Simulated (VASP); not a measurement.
Wanted: the native input for a VASP 6.6.1 run.

```yaml
Task: single point
Functional: HSE06
Potentials_or_basis: VASP PAW PBE potentials, release 64 (Zn)
Cutoff: 520 eV
k_mesh: 8 × 8 × 4
Occupations: fermi-dirac, width 0.05 eV
Spin: no spin polarisation
Dipole_correction: no
Grid_for_exact_exchange_PRECFOCK: Normal
Further_INCAR_settings: ALGO = Normal; EDIFF = 1e-06; NBANDS = 19
Share_of_exact_exchange: 0.25
Screening_parameter: 0.2079 1/Å
```

The system is Zn.

```xyz
2
Lattice="2.7224 0.0000 0.0000 -1.3612 2.3576 0.0000 0.0000 0.0000 5.0634" Properties=species:S:1:pos:R:3 pbc="T T T"
Zn    1.3612    0.7859    3.7975
Zn    0.0000    1.5718    1.2658
```

These files were run (other wordings do the same):

POSCAR

```
Zn
1.0
    2.7223662359      0.0000000000      0.0000000000
   -1.3611831179      2.3576383187      0.0000000000
    0.0000000000      0.0000000000      5.0633972761
Zn
2
Direct
    0.6666666667      0.3333333333      0.7500000000
    0.3333333333      0.6666666667      0.2500000000
```

INCAR.step1

```
SYSTEM = Zn
ALGO = Normal ; EDIFF = 1E-5
ENCUT = 520 ; GGA = PE
ISIF = 2 ; ISMEAR = -1
KPAR = 2 ; LASPH = .TRUE.
LCHARG = .FALSE. ; LREAL = .FALSE.
LWAVE = .TRUE. ; NBANDS = 19
NELM = 60 ; PREC = Accurate
SIGMA = 0.05
```

INCAR.step2

```
SYSTEM = Zn
ALGO = Normal ; EDIFF = 1E-6
ENCUT = 520 ; GGA = PE
HFSCREEN = 0.2079 ; ISIF = 2
ISMEAR = -1 ; ISTART = 1
KPAR = 2 ; LASPH = .TRUE.
LCHARG = .FALSE. ; LHFCALC = .TRUE.
LREAL = .FALSE. ; LWAVE = .FALSE.
NBANDS = 19 ; NELM = 60
PREC = Accurate ; PRECFOCK = Normal
SIGMA = 0.05
```

KPOINTS

```
k-points
0
G
  8 8 4
  0 0 0
```

Potentials or basis: VASP PAW PBE potentials, release 64 (Zn).

The run is started by

```sh
$ cat potpaw_PBE.64/Zn/POTCAR > POTCAR
$ cp INCAR.step1 INCAR
$ mpirun -np 2 vasp_std > vasp.out
$ cp INCAR.step2 INCAR
$ mpirun -np 2 vasp_std > vasp.out
```

Results of the run:

| Property | Result |
| --- | --- |
| Pressure | -4.0 GPa |
| Band gap on the k mesh | zero (bands 12 and 13 overlap by 4.91 eV) |

Caveat: the cell stands under tension; the PAW data sets were made with another functional, which shifts forces and pressure a little.

Run time: 61 min on 2 MPI ranks on Intel(R) Xeon(R) Platinum 8259CL CPU @ 2.50GHz (Skylake/Cascade Lake), with other jobs on the host, peak memory 0.25 GiB a rank.
